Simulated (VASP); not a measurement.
Set up this calculation in VASP 6.6.1, as the native input.

```
Task                               : single point
Functional                         : BHLYP
Potentials or basis                : VASP PAW PBE potentials, release 64 (Pb_d)
Cutoff                             : 520 eV
k mesh                             : 5 × 5 × 5
Occupations                        : fermi-dirac, width 0.05 eV
Spin                               : no spin polarisation
Dipole correction                  : no
Grid for exact exchange (PRECFOCK) : Normal
Further INCAR settings             : ALGO = Normal; EDIFF = 1e-06; NBANDS = 13
Share of exact exchange            : 0.5
```

Pb:

```
Pb
1.0
     0.00000    2.52356    2.52356
     2.52356    0.00000    2.52356
     2.52356    2.52356    0.00000
Pb
1
Direct
  0.00000 0.00000 0.00000
```

The input as run:

POSCAR

```
Pb
1.0
    0.0000000000      2.5235621278      2.5235621278
    2.5235621278      0.0000000000      2.5235621278
    2.5235621278      2.5235621278      0.0000000000
Pb
1
Direct
    0.0000000000      0.0000000000      0.0000000000
```

INCAR.step1

```
PREC = Accurate
ENCUT = 520
EDIFF = 1E-5
ISMEAR = -1
SIGMA = 0.05
LREAL = False
LASPH = True
NELM = 80
ALGO = Normal
ISIF = 2
LWAVE = True
LCHARG = False
NBANDS = 13
GGA = PE
```

INCAR.step2

```
PREC = Accurate
ENCUT = 520
EDIFF = 1E-6
ISMEAR = -1
SIGMA = 0.05
LREAL = False
LASPH = True
NELM = 80
ALGO = Normal
ISIF = 2
LWAVE = False
LCHARG = False
GGA = B5
LHFCALC = True
AEXX = 0.5
ALDAX = 0.5
AGGAX = 0.5
AGGAC = 1.0
ALDAC = 0.0
PRECFOCK = Normal
NBANDS = 13
ISTART = 1
```

KPOINTS

```
Automatic mesh
0
Gamma
  5 5 5
```

Potentials or basis: VASP PAW PBE potentials, release 64 (Pb_d).

Command:

```sh
$ cat potpaw_PBE.64/Pb_d/POTCAR > POTCAR
$ cp INCAR.step1 INCAR
$ mpirun -np 1 vasp_std > vasp.out
$ cp INCAR.step2 INCAR
$ mpirun -np 1 vasp_std > vasp.out
```

It gave:

| Quantity | Value |
| --- | --- |
| Pressure | -0.6 GPa |
| Band gap on the k mesh | zero (bands 7 and 8 overlap by 10.30 eV) |

Caveat: the k points lie up to 0.43 Å⁻¹ apart, too coarse for converged energies and pressures of a metal; the PAW data sets were made with another functional, which shifts forces and pressure a little; spin-orbit coupling is left out, which moves the levels of the heavy elements.

It took 7.6 min on 1 thread of Oxide Virtual Turin-like Processor, on a shared host, peak memory 0.14 GiB.
